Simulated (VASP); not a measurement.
# Si2MoN4 in VASP: single point with revPBE+D3(BJ)

Aim: the single point of Si2MoN4 with revPBE+D3(BJ).

Program: VASP 6.6.1. These are calculated values, not measurements. Logs are shortened: lines on timing, memory, paths and dates and some standing lists are left out, and cuts for length are marked.

**1. The cell of the first run**

The cell holds a slab with vacuum, 7 atoms: a = 2.887 Å, b = 2.887 Å, c = 28.571 Å, α = 90.00°, β = 90.00°, γ = 120.00°.

**2. Single point, revPBE+D3(BJ)**

The input, INCAR:

```
PREC = Accurate
ENCUT = 520
EDIFF = 1E-6
ISMEAR = 0
SIGMA = 0.04
LREAL = F
LASPH = T
NELM = 120
ALGO = Normal
ISIF = 2
LWAVE = F
LCHARG = F
LDIPOL = T
IDIPOL = 3
DIPOL = 0.5 0.5 0.628
GGA = RE
IVDW = 12
NBANDS = 30
GGA_COMPAT = F
NELMDL = -8
```

The input, KPOINTS:

```
regular mesh
0
Gamma
  15 15 1
```

The input, POSCAR:

```
Si2MoN4
1.0
    2.8871987123      0.0000000000      0.0000000000
   -1.4435993561      2.5003874306      0.0000000000
    0.0000000000      0.0000000000     28.5708297755
N Si Mo
4 2 1
Direct
    0.3333333333      0.6666666667      0.5062981308
    0.6666666667      0.3333333333      0.5848087895
    0.6666666667      0.3333333333      0.6717981847
    0.3333333333      0.6666666667      0.7507305662
    0.6666666667      0.3333333333      0.5244062842
    0.6666666667      0.3333333333      0.7325905851
    1.0000000000      0.0000000000      0.6283338205
```

Potentials or basis: VASP PAW PBE potentials, release 64 (N, Si, Mo_sv).

Started as:

```console
$ cat potpaw_PBE.64/N/POTCAR potpaw_PBE.64/Si/POTCAR potpaw_PBE.64/Mo_sv/POTCAR > POTCAR
$ mpirun -np 1 vasp_std > vasp.out
```

OUTCAR:

```text
PREC = Accurate
   ENCUT = 520
   EDIFF = 1E-6
   ISMEAR = 0
   LREAL = F
   LASPH = T
   NELM = 120
   ISIF = 2
   GGA = RE
   IVDW = 12
   NELMDL = -8
 IVDW          = 12

 ion  position               nearest neighbor table
   1  0.333  0.667  0.506-   5 1.75   5 1.75   5 1.75
   2  0.667  0.333  0.585-   5 1.73   7 2.08   7 2.08   7 2.08
   3  0.667  0.333  0.672-   6 1.74   7 2.08   7 2.08   7 2.08
   4  0.333  0.667  0.751-   6 1.75   6 1.75   6 1.75
   5  0.667  0.333  0.524-   2 1.73   1 1.75   1 1.75   1 1.75
   6  0.667  0.333  0.733-   3 1.74   4 1.75   4 1.75   4 1.75
   7  0.000  0.000  0.628-   3 2.08   3 2.08   3 2.08   2 2.08   2 2.08   2 2.08

  LATTYP: Found a hexagonal cell.
 ALAT       =     2.8871987123
 C/A-ratio  =     9.8956921994

  Lattice vectors:

 A1 = (   2.8871987123,   0.0000000000,   0.0000000000)
 A2 = (  -1.4435993561,   2.5003874306,   0.0000000000)
 A3 = (   0.0000000000,   0.0000000000,  28.5708297755)

Analysis of symmetry for initial positions (statically):
=====================================================================
 Subroutine PRICEL returns:
 Original cell was already a primitive cell.

 Routine SETGRP: Setting up the symmetry group for a
 hexagonal supercell.

 Subroutine GETGRP returns: Found  6 space group operations
 (whereof  6 operations were pure point group operations)
 out of a pool of 24 trial point group operations.

The static configuration has the point symmetry C_3v.

Analysis of symmetry for dynamics (positions and initial velocities):
=====================================================================
 Subroutine PRICEL returns:
 Original cell was already a primitive cell.

 Routine SETGRP: Setting up the symmetry group for a
 hexagonal supercell.

 Subroutine GETGRP returns: Found  6 space group operations
 (whereof  6 operations were pure point group operations)
 out of a pool of 24 trial point group operations.

The dynamic configuration has the point symmetry C_3v.

 Subroutine INISYM returns: Found  6 space group operations
 (whereof  6 operations are pure point group operations),
 and found     1 'primitive' translations

----------------------------------------------------------------------------------------

                                     Primitive cell

  volume of cell :     206.2561

  direct lattice vectors                    reciprocal lattice vectors
[... 108 lines left out ...]
   NELECT =      42.0000    total number of electrons
   NUPDOWN=      -1.0000    fix difference up-down
   EMIN   =  10.00;   EMAX   =-10.00  energy-range for DOS
   EFERMI =   0.00;   METHOD = LEGACY
   ISMEAR =     0;   SIGMA  =   0.04  broadening in eV -4-tet -1-fermi 0-gaus
   EFERMI_NEDOS =   21; number of points for ismear=-14 and -15
   IALGO  =     38    algorithm
   IMIX   =      4    mixing-type and parameters
     AMIX     =   0.40;   BMIX     =  1.00
     AMIX_MAG =   1.60;   BMIX_MAG =  1.00
  volume/ion in A,a.u.               =      29.47       198.84
  Fermi-wavevector in a.u.,A,eV,Ry     =   0.963139  1.820069 12.621265  0.927637
  Thomas-Fermi vector in A             =   2.092659
   LORBIT       =      0    0 simple, 1 ext, 2 COOP (PROOUT), +10 PAW based schemes
   GGA     = RE    functional components
   LHFCALC =     F    Hartree Fock is set to
   AEXX    =    0.0000 exact exchange contribution
   IVDW    =    12    specifies the selected vdW correction
   LEPSILON=     F    determine dielectric tensor
   LRPA    =     F    only Hartree local field effects (RPA)
 non-spin polarized calculation
 Gauss-broadening in eV      SIGMA  =   0.04
  energy-cutoff  :      520.00
  volume of cell :      206.26
 maximum number of plane-waves:      5629
 NGX is ok and might be reduce to    24
   NGX = 11   NGY = 11   NGZ =107

 number of electron      41.9999995 magnetization

 dipolmoment           0.000000      0.000000     -0.002773 electrons x Angstroem

 Free energy of the ion-electron system (eV)
  ---------------------------------------------------
  ext. energy  EPLUGINS =         0.00000000
  ---------------------------------------------------
  free energy    TOTEN  =       -59.24740842 eV

  energy without entropy =      -59.24740842  energy(sigma->0) =      -59.24740842

 E-fermi :  -0.2310     XC(G=0):  -4.3815

 val. band max:       -0.4588376092   @ k =   0.0000   0.0000   0.0000
 cond. band min:       1.3483341530   @ k =   0.3333   0.3333   0.0000
 fundamental gap:      1.8071717622
 Fermi energy:        -0.2309939551

 k-point     1 :       0.0000    0.0000    0.0000
  band No.  band energies     occupation
      1     -61.8294      2.00000
      2     -35.9615      2.00000
      3     -35.5201      2.00000
      4     -35.5201      2.00000
      5     -19.3116      2.00000
      6     -19.1932      2.00000
[... 781 lines left out ...]
     29       7.6950      0.00000
     30       7.9041      0.00000

 [... further k-points ...]

------------------------ aborting loop because EDIFF is reached ----------------------------------------

 vacuum level on the upper side and lower side of the slab       (xc-potential included)        -0.203        -0.133

 Edisp (eV)   -3.77724

 E8    (eV) :    -2.5209

  FORCE on cell =-STRESS in cart. coord.  units (eV):
  Direction    XX          YY          ZZ          XY          YZ          ZX
  --------------------------------------------------------------------------------------
  -------------------------------------------------------------------------------------
  Total      -0.08280    -0.08280     0.51985    -0.00000     0.00000    -0.00000
  in kB      -0.64317    -0.64317     4.03812    -0.00000     0.00000    -0.00000
  external pressure =        0.92 kB  Pullay stress =        0.00 kB

 VOLUME and BASIS-vectors are now :
 -----------------------------------------------------------------------------
  energy-cutoff  :      520.00
  volume of cell :      206.26
      direct lattice vectors                 reciprocal lattice vectors
     2.887198712  0.000000000  0.000000000     0.346356486  0.199969010  0.000000000
    -1.443599356  2.500387431  0.000000000     0.000000000  0.399938021  0.000000000
     0.000000000  0.000000000 28.570829775     0.000000000  0.000000000  0.035000734

 POSITION                                       TOTAL-FORCE (eV/Angst)
 -----------------------------------------------------------------------------------
     -0.00000      1.66692     14.46536        -0.000000      0.000000      0.006244
      1.44360      0.83346     16.70847        -0.000000      0.000000      0.222399
      1.44360      0.83346     19.19383         0.000000      0.000000      0.102379
     -0.00000      1.66692     21.44900        -0.000000     -0.000000     -0.032539
      1.44360      0.83346     14.98272         0.000000     -0.000000     -0.288955
      1.44360      0.83346     20.93072         0.000000     -0.000000      0.008952
      0.00000      0.00000     17.95202         0.000000     -0.000000     -0.018481
 -----------------------------------------------------------------------------------
    total drift:                                0.000000     -0.000000     -0.000256

  FREE ENERGIE OF THE ION-ELECTRON SYSTEM (eV)
  ---------------------------------------------------
  free  energy   TOTEN  =       -63.0246458906 eV

  energy  without entropy=      -63.0246458906  energy(sigma->0) =      -63.02464589

 vacuum level on the upper side and lower side of the slab         4.668         4.737
```

OSZICAR:

```text
N       E                     dE             d eps       ncg     rms          rms(c)
DAV:   1     0.326641264649E+03    0.32664E+03   -0.21654E+04  1916   0.118E+03
DAV:   2    -0.377373881874E+02   -0.36438E+03   -0.35574E+03  2134   0.301E+02
DAV:   3    -0.680649676011E+02   -0.30328E+02   -0.29950E+02  1940   0.866E+01
[... 19 lines left out ...]
DAV:  23    -0.592473799139E+02   -0.35807E-04   -0.11225E-06  1680   0.349E-03    0.986E-04
DAV:  24    -0.592474002252E+02   -0.20311E-04   -0.82912E-07  1614   0.249E-03    0.501E-04
DAV:  25    -0.592474049703E+02   -0.47451E-05   -0.96161E-08  1410   0.101E-03    0.232E-04
DAV:  26    -0.592474078100E+02   -0.28398E-05   -0.95607E-08  1350   0.749E-04    0.113E-04
DAV:  27    -0.592474084203E+02   -0.61030E-06   -0.14802E-08  1320   0.352E-04
   1 F= -.63024646E+02 E0= -.63024646E+02  d E =-.813616E-18
```

Wall time 4.8 min (1 thread of Intel Xeon 8481C, shared host); peak memory 0.44 GiB.

What came out:

```
Free energy                : -63.0246 eV
Largest force              : 0.289 eV/Å
Band gap on the k mesh     : 1.81 eV (least direct gap 2.12 eV)
Dispersion energy per atom : -0.540 eV
```

Forces on the atoms (eV/Å):
```
N    0.000  0.000  0.006
N    0.000  0.000  0.222
N    0.000  0.000  0.102
N    0.000  0.000 -0.033
Si   0.000  0.000 -0.289
Si   0.000  0.000  0.009
Mo   0.000  0.000 -0.018
```

Caveat: the PAW data sets were made with another functional, which shifts forces and pressure a little.
